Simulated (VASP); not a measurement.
# Si6O11 (a cell with a defect) in VASP: single point with LDA

Aim: the single point of Si6O11 (a cell with a defect) with LDA.

Everything below comes from runs of VASP 6.6.1. Logs are shortened: lines on timing, memory, paths and dates and some standing lists are left out, and cuts for length are marked.

### Step 1. The cell of the first run

The cell holds a defect, 17 atoms: a = 4.867 Å, b = 5.365 Å, c = 8.429 Å, α = 90.00°, β = 90.00°, γ = 90.00°.

### Step 2. Single point, LDA (atoms taken out)

Contents of INCAR:

```
SYSTEM = Si6O11
ALGO = Normal
EDIFF = 1E-6
ENCUT = 520
ISIF = 2
ISMEAR = 0
LASPH = .TRUE.
LCHARG = .FALSE.
LREAL = Auto
LWAVE = .FALSE.
NBANDS = 59
NELECT = 88.0
NELM = 100
PREC = Accurate
SIGMA = 0.05
```

Contents of KPOINTS:

```
k-points
0
G
  4 4 2
  0 0 0
```

Contents of POSCAR:

```
Si6O11
1.0
   -2.4333868794      4.2147497096      0.0000000000
    0.0000000000      0.0000000000      5.3651521237
    7.3001606382      4.2147497096      0.0000000000
Si O
6 11
Direct
    0.7676536602      0.3333333333      0.2323463398
    0.2676536602      0.3333333333      0.7323463398
    0.4646926795      0.6666666667      0.0000000000
    0.9646926795      0.6666666667      0.5000000000
    0.2676536602      0.0000000000      0.2676536602
    0.7676536602      0.0000000000      0.7676536602
    0.0706884960      0.2213245393      0.2055640003
    0.5706884960      0.2213245393      0.7055640003
    0.7730017524      0.5546578727      0.3618737519
    0.2730017524      0.5546578727      0.8618737519
    0.6563097516      0.8879912060      0.9325622479
    0.2580503825      0.8124018755      0.2289665075
    0.7730017524      0.7786754607      0.6381262481
    0.6563097516      0.4453421273      0.0674377521
    0.1563097516      0.4453421273      0.5674377521
    0.5706884960      0.1120087940      0.2944359997
    0.0706884960      0.1120087940      0.7944359997
```

Potentials or basis: VASP PAW LDA potentials, release 64 (Si, O).

Launch:

```bash
> cat potpaw_LDA.64/Si/POTCAR potpaw_LDA.64/O/POTCAR > POTCAR
> mpirun -np 1 vasp_std > vasp.out
```

OUTCAR:

```text
SYSTEM = Si6O11
   EDIFF = 1E-6
   ENCUT = 520
   ISIF = 2
   ISMEAR = 0
   LASPH = .TRUE.
   LREAL = Auto
   NELECT = 88.0
   NELM = 100
   PREC = Accurate

 ion  position               nearest neighbor table
   1  0.768  0.333  0.232-   7 1.61  14 1.61  16 1.61   9 1.61   5 3.03   5 3.03   4 3.03   3 3.03

   2  0.268  0.333  0.732-   8 1.61  15 1.61  17 1.61  10 1.61   6 3.03   6 3.03   3 3.03   4 3.03

   3  0.465  0.667  0.000-  10 1.61  11 1.61  14 1.61  12 2.31   5 3.03   2 3.03   6 3.03   1 3.03

   4  0.965  0.667  0.500-  13 1.61   9 1.61  15 1.61   6 3.03   1 3.03   5 3.03   2 3.03
   5  0.268  0.000  0.268-  12 1.06  16 1.61   7 1.61   3 3.03   1 3.03   1 3.03   4 3.03
   6  0.768  0.000  0.768-  17 1.61  11 1.61   8 1.61  13 1.61   4 3.03   2 3.03   2 3.03   3 3.03

   7  0.071  0.221  0.206-   1 1.61   5 1.61
   8  0.571  0.221  0.706-   2 1.61   6 1.61
   9  0.773  0.555  0.362-   4 1.61   1 1.61
  10  0.273  0.555  0.862-   3 1.61   2 1.61
  11  0.656  0.888  0.933-   6 1.61   3 1.61
  12  0.258  0.812  0.229-   5 1.06   3 2.31
  13  0.773  0.779  0.638-   4 1.61   6 1.61
  14  0.656  0.445  0.067-   1 1.61   3 1.61
  15  0.156  0.445  0.567-   2 1.61   4 1.61
  16  0.571  0.112  0.294-   5 1.61   1 1.61
  17  0.071  0.112  0.794-   6 1.61   2 1.61

 -----------------------------------------------------------------------------
|                                                                             |
|           W    W    AA    RRRRR   N    N  II  N    N   GGGG   !!!           |
|           W    W   A  A   R    R  NN   N  II  NN   N  G    G  !!!           |
|           W    W  A    A  R    R  N N  N  II  N N  N  G       !!!           |
|           W WW W  AAAAAA  RRRRR   N  N N  II  N  N N  G  GGG   !            |
|           WW  WW  A    A  R   R   N   NN  II  N   NN  G    G                |
|           W    W  A    A  R    R  N    N  II  N    N   GGGG   !!!           |
|                                                                             |
|     The distance between some ions is very small. Please check the          |
|     nearest-neighbor list in the OUTCAR file.                               |
|     I HOPE YOU KNOW WHAT YOU ARE DOING!                                     |
|                                                                             |
 -----------------------------------------------------------------------------

  LATTYP: Found a simple orthorhombic cell.
 ALAT       =     4.8667737588
 B/A-ratio  =     1.1024042599
 C/A-ratio  =     1.7320508076

  Lattice vectors:

 A1 = (  -2.4333868794,   4.2147497096,   0.0000000000)
 A2 = (   0.0000000000,   0.0000000000,   5.3651521237)
 A3 = (   7.3001606382,   4.2147497096,   0.0000000000)

Analysis of symmetry for initial positions (statically):
=====================================================================
 Subroutine PRICEL returns:
 Original cell was already a primitive cell.

 Routine SETGRP: Setting up the symmetry group for a
 simple orthorhombic supercell.

 Subroutine GETGRP returns: Found  1 space group operations
 (whereof  1 operations were pure point group operations)
 out of a pool of  8 trial point group operations.

The static configuration has the point symmetry C_1 .

Analysis of symmetry for dynamics (positions and initial velocities):
=====================================================================
 Subroutine PRICEL returns:
 Original cell was already a primitive cell.

 Routine SETGRP: Setting up the symmetry group for a
 simple orthorhombic supercell.

 Subroutine GETGRP returns: Found  1 space group operations
 (whereof  1 operations were pure point group operations)
 out of a pool of  8 trial point group operations.

The dynamic configuration has the point symmetry C_1 .

 Subroutine INISYM returns: Found  1 space group operations
 (whereof  1 operations are pure point group operations),
 and found     1 'primitive' translations

----------------------------------------------------------------------------------------

                                     Primitive cell

  volume of cell :     220.1025

  direct lattice vectors                    reciprocal lattice vectors
    -2.433386879  4.214749710  0.000000000    -0.102737465  0.177946510  0.000000000
     0.000000000  0.000000000  5.365152124     0.000000000  0.000000000  0.186388005
     7.300160638  4.214749710  0.000000000     0.102737465  0.059315503  0.000000000

[... 48 lines left out ...]
 generate k-points for:    4    4    2

 Generating k-lattice:

  Cartesian coordinates                     Fractional coordinates (reciprocal lattice)
    -0.025684366  0.044486627  0.000000000     0.250000000  0.000000000  0.000000000
     0.000000000  0.000000000  0.046597001     0.000000000  0.250000000  0.000000000
     0.051368733  0.029657752  0.000000000    -0.000000000  0.000000000  0.500000000

  Length of vectors
     0.051368733  0.046597001  0.059315503

  Shift w.r.t. Gamma in fractional coordinates (k-lattice)
     0.000000000  0.000000000  0.000000000

 Subroutine IBZKPT returns following result:
 ===========================================

 Found     20 irreducible k-points:

 Following reciprocal coordinates:
            Coordinates               Weight
  0.000000  0.000000  0.000000      1.000000
  0.250000  0.000000  0.000000      2.000000
  0.500000  0.000000  0.000000      1.000000
  0.000000  0.250000  0.000000      2.000000
  0.250000  0.250000  0.000000      2.000000
  0.250000 -0.250000  0.000000      2.000000
[... 12 lines left out ...]
  0.250000  0.500000  0.500000      2.000000
  0.500000  0.500000  0.500000      1.000000
   k-points           NKPTS =     20   k-points in BZ     NKDIM =     20   number of bands    NBANDS=     59
   number of dos      NEDOS =    301   number of ions     NIONS =     17
   total plane-waves  NPLWV =  92160
   dimension x,y,z NGX =    36 NGY =   40 NGZ =   64
   dimension x,y,z NGXF=    72 NGYF=   80 NGZF=  128
   ions per type =               6  11
   NGX,Y,Z   is equivalent  to a cutoff of  12.30, 12.39, 12.62 a.u.
   NGXF,Y,Z  is equivalent  to a cutoff of  24.59, 24.79, 25.24 a.u.
 SYSTEM =  Si6O11
   PREC   = accura    normal or accurate (medium, high low for compatibility)
   ISTART =      0    job   : 0-new  1-cont  2-samecut
   ICHARG =      2    charge: 1-file 2-atom 10-const
   ISPIN  =      1    spin polarized calculation?
   LNONCOLLINEAR =      F non collinear calculations
   LSORBIT =      F    spin-orbit coupling
   LASPH  =      T    aspherical Exc in radial PAW
   ENCUT  =  520.0 eV  38.22 Ry    6.18 a.u.   9.05  9.98 15.67*2*pi/ulx,y,z
   NELM   =    100;   NELMIN=  2; NELMDL= -5     # of ELM steps
   EDIFF  = 0.1E-05   stopping-criterion for ELM
   LREAL  =      T    real-space projection
   EDIFFG = 0.1E-04   stopping-criterion for IOM
   NSW    =      0    number of steps for IOM
   IBRION =     -1    ionic relax: 0-MD 1-quasi-New 2-CG
   NFREE  =      0    steps in history (QN), initial steepest desc. (CG)
   ISIF   =      2    stress and relaxation
   ISYM   =      2    0-nonsym 1-usesym 2-fastsym
   POTIM  = 0.5000    time-step for ionic-motion
   TEBEG  =    0.0;   TEEND  =   0.0 temperature during run
   PSTRESS=    0.0 pullay stress
   NELECT =      88.0000    total number of electrons
   NUPDOWN=      -1.0000    fix difference up-down
   EMIN   =  10.00;   EMAX   =-10.00  energy-range for DOS
   EFERMI =   0.00;   METHOD = LEGACY
   ISMEAR =     0;   SIGMA  =   0.05  broadening in eV -4-tet -1-fermi 0-gaus
   EFERMI_NEDOS =   21; number of points for ismear=-14 and -15
   IALGO  =     38    algorithm
   IMIX   =      4    mixing-type and parameters
     AMIX     =   0.40;   BMIX     =  1.00
     AMIX_MAG =   1.60;   BMIX_MAG =  1.00
  volume/ion in A,a.u.               =      12.95        87.37
  Fermi-wavevector in a.u.,A,eV,Ry     =   1.206037  2.279080 19.790026  1.454526
  Thomas-Fermi vector in A             =   2.341716
   LORBIT       =      0    0 simple, 1 ext, 2 COOP (PROOUT), +10 PAW based schemes
   GGA     = CA    functional components
   LHFCALC =     F    Hartree Fock is set to
   AEXX    =    0.0000 exact exchange contribution
   IVDW    =     0    specifies the selected vdW correction
   LEPSILON=     F    determine dielectric tensor
   LRPA    =     F    only Hartree local field effects (RPA)
 non-spin polarized calculation
 Gauss-broadening in eV      SIGMA  =   0.05
  energy-cutoff  :      520.00
  volume of cell :      220.10
 maximum number of plane-waves:      5960
   NGX = 19   NGY = 19   NGZ = 31

 number of electron      88.0000000 magnetization

 Free energy of the ion-electron system (eV)
  ---------------------------------------------------
  ext. energy  EPLUGINS =         0.00000000
  ---------------------------------------------------
  free energy    TOTEN  =      -131.60230721 eV

  energy without entropy =     -131.60230721  energy(sigma->0) =     -131.60230721

 E-fermi :   1.4022     XC(G=0):  -9.5569

 val. band max:        1.1059556801   @ k =   0.0000   0.5000   0.5000
 cond. band min:       1.8632941828   @ k =   0.0000   0.0000   0.0000
 fundamental gap:      0.7573385027
 Fermi energy:         1.4022420319

 k-point     1 :       0.0000    0.0000    0.0000
  band No.  band energies     occupation
      1     -18.6614      2.00000
      2     -18.1233      2.00000
      3     -17.3867      2.00000
      4     -17.2425      2.00000
      5     -17.0645      2.00000
      6     -16.6095      2.00000
[... 1169 lines left out ...]
     55      10.9282      0.00000
     56      11.0379      0.00000
 [bands above 56 left out]

------------------------ aborting loop because EDIFF is reached ----------------------------------------

  FORCE on cell =-STRESS in cart. coord.  units (eV):
  Direction    XX          YY          ZZ          XY          YZ          ZX
  --------------------------------------------------------------------------------------
  -------------------------------------------------------------------------------------
  Total      -19.1208762    -14.8932797     68.5345112      5.1315802     18.2208013     21.6658587
  in kB     -139.1853057   -108.4116477    498.8786506     37.3539657    132.6334515    157.7108258
  external PRESSURE =      83.7605657 kB  Pullay stress =       0.0000000 kB

 VOLUME and BASIS-vectors are now :
 -----------------------------------------------------------------------------
  energy-cutoff  :      520.00
  volume of cell :      220.10
      direct lattice vectors                 reciprocal lattice vectors
    -2.433386879  4.214749710  0.000000000    -0.102737465  0.177946510  0.000000000
     0.000000000  0.000000000  5.365152124     0.000000000  0.000000000  0.186388005
     7.300160638  4.214749710  0.000000000     0.102737465  0.059315503  0.000000000

 POSITION                                       TOTAL-FORCE (eV/Angst)
 -----------------------------------------------------------------------------------
     -0.17183      4.21475      1.78838        -0.176021     -0.476906     -0.257139
      4.69494      4.21475      1.78838         0.802948      1.263986     -0.803797
     -1.13078      1.95856      3.57677        -1.532353      0.347962     -1.400217
      1.30261      6.17331      3.57677         2.518950     -1.616772     -3.945926
      1.30261      2.25619      0.00000        18.437529     17.075005     85.920796
      3.73600      6.47094      0.00000         0.598141      0.277569      1.877326
[... 9 lines left out ...]
      0.76072      3.64628      0.60094         0.743436      0.443108      0.327814
      5.62750      3.64628      0.60094        -0.288148     -0.161548     -0.165735
 -----------------------------------------------------------------------------------
    total drift:                               -0.015868     -0.019589     -0.011002

  FREE ENERGIE OF THE ION-ELECTRON SYSTEM (eV)
  ---------------------------------------------------
  free  energy   TOTEN  =      -131.6023072148 eV

  energy  without entropy=     -131.6023072148  energy(sigma->0) =     -131.60230721
```

It took 4.5 min on 1 thread of AMD EPYC 7R13 (Zen 3), shared host; peak memory 0.28 GiB.

What came out:

| Item | Value |
| --- | --- |
| Free energy | -131.6023 eV |
| Largest force | 90.320 eV/Å |

Forces in eV/Å, atoms in the order of the input:
```
Si   -0.176  -0.477  -0.257
Si    0.803   1.264  -0.804
Si   -1.532   0.348  -1.400
Si    2.519  -1.617  -3.946
Si   18.438  17.075  85.921
Si    0.598   0.278   1.877
O     0.679   0.675  -0.298
O    -0.182  -0.194  -0.009
O     0.369   1.117   1.570
O     1.213   0.556   1.210
O     1.899  -0.242  -0.593
O   -22.413 -17.639 -85.699
O    -1.938   0.047  -0.066
O     0.577  -0.568   0.868
O    -1.308  -0.904   1.463
O     0.743   0.443   0.328
O    -0.288  -0.162  -0.166
```

Caveat: the cell carries a net charge on a neutralising background, which shifts energy and pressure; the cell differs from its parent crystal (atoms taken out); the cell is charged against a uniform background, so pressure and absolute levels hang on convention; atoms lie so close that the PAW spheres overlap strongly, which falsifies energies and pressures.
